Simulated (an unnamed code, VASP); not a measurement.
# Two plane-wave programs on MnSb

```
Sb Mn
1.0
     4.17748    0.00000    0.00000
    -2.08874    3.61781    0.00000
     0.00000    0.00000    5.81828
Sb Mn
2 2
Cartesian
  2.0887 1.2059 4.3637
  0.0000 2.4119 1.4546
  0.0000 0.0000 2.9091
  0.0000 0.0000 0.0000
```

Alike in both runs: task single point; functional PBEsol; k mesh 7 × 7 × 5; occupations fermi-dirac, width 0.05 eV; collinear spin.

|  | VASP | unnamed code |
| --- | --- | --- |
| version | VASP 6.6.1 | unnamed code |
| potentials or method | VASP PAW PBE potentials, release 64 (Sb, Mn_pv) | unnamed-code PAW |
| plane-wave cutoff (eV) | 520 | 420 |
| valence electrons in the cell | 36 | 60 |

```csv
,VASP,unnamed code,unnamed code less VASP
gap on the k mesh at the Fermi level (eV),none,none,-
pressure (GPa),-7.7,-7.8,-0.07
"traceless stress, the component that is largest in VASP (GPa)",-0.61,-0.59,+0.019
net moment per atom (μB),1.70,1.71,+0.002
size of the moment on the site where the two differ most (μB),3.44,3.49,+0.042
```

VASP's potentials were made for PBE, not for PBEsol. Site moments also hang on the region over which each program counts them. A gap of «none» marks a metal or a gap that the smearing closes. VASP's potentials hold 36 valence electrons a cell and the unnamed code's 60, so a difference there can come from the potentials and not from the codes.

Spin-orbit coupling is off throughout.

Run times:

- unnamed code: 11 s of wall time on 2 threads of an Arm Neoverse V1, started by `dft run input.yaml --threads 2 --pin off --max-ram 5632MiB --backend cpu --events-out ev --progress --plain --runs-dir out`.

Each run was timed once on a host shared with other jobs, which can slow it. A time includes anything else that the run computed. The unnamed code was a development build. These times show the scale of the cost.
